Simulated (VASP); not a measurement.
Input of a VASP 6.6.1 run:

Contents of INCAR:

```
ALGO = Normal ; EDIFF = 1E-7
EDIFFG = -0.03 ; ENCUT = 500
GGA = CA ; GGA_COMPAT = False
IBRION = 2 ; ISIF = 8
ISMEAR = -1 ; LASPH = True
LCHARG = False ; LREAL = False
LWAVE = False ; NELM = 120
NELMIN = 4 ; NSW = 80
PREC = Accurate ; SIGMA = 0.1
```

File KPOINTS:

```
k-points
0
Gamma
  7 7 7
```

Contents of POSCAR:

```
Ti3Al
1.0
    4.5704290000      0.0000000000      0.0000000000
    2.2852145000      3.9581076202      0.0000000000
    2.2852145000      1.3193692067      3.7317396519
Ti Al
3 1
Direct
    0.7500000000      0.7500000000      0.7500000000
    0.2500000000      0.2500000000      0.2500000000
    0.0000000000      0.0000000000      0.0000000000
    0.5000000000      0.5000000000      0.5000000000
```

Potentials or basis: VASP PAW LDA potentials, release 64 (Ti_sv, Al).

Command:

```sh
$ cat potpaw_LDA.64/Ti_sv/POTCAR potpaw_LDA.64/Al/POTCAR > POTCAR
$ mpirun -np 1 vasp_std > vasp.out
```

(1) Predict the band gap on the k mesh.

(2) What does it give for the space group after relaxing (to 0.1 Å)?

(3) Predict the relaxed cell.

Answers

(1) zero (an odd number of electrons rules out a gap without spin polarisation).

(2) Fm-3m (No. 225).

(3) a = 4.457 Å, b = 4.457 Å, c = 4.457 Å, α = 60.00°, β = 60.00°, γ = 60.00°.

The LDA cell relaxation behind this (4 atoms in its input) took 1.8 min on one MPI rank of Intel Xeon 8481C. The host was shared with other jobs, which can slow a run.
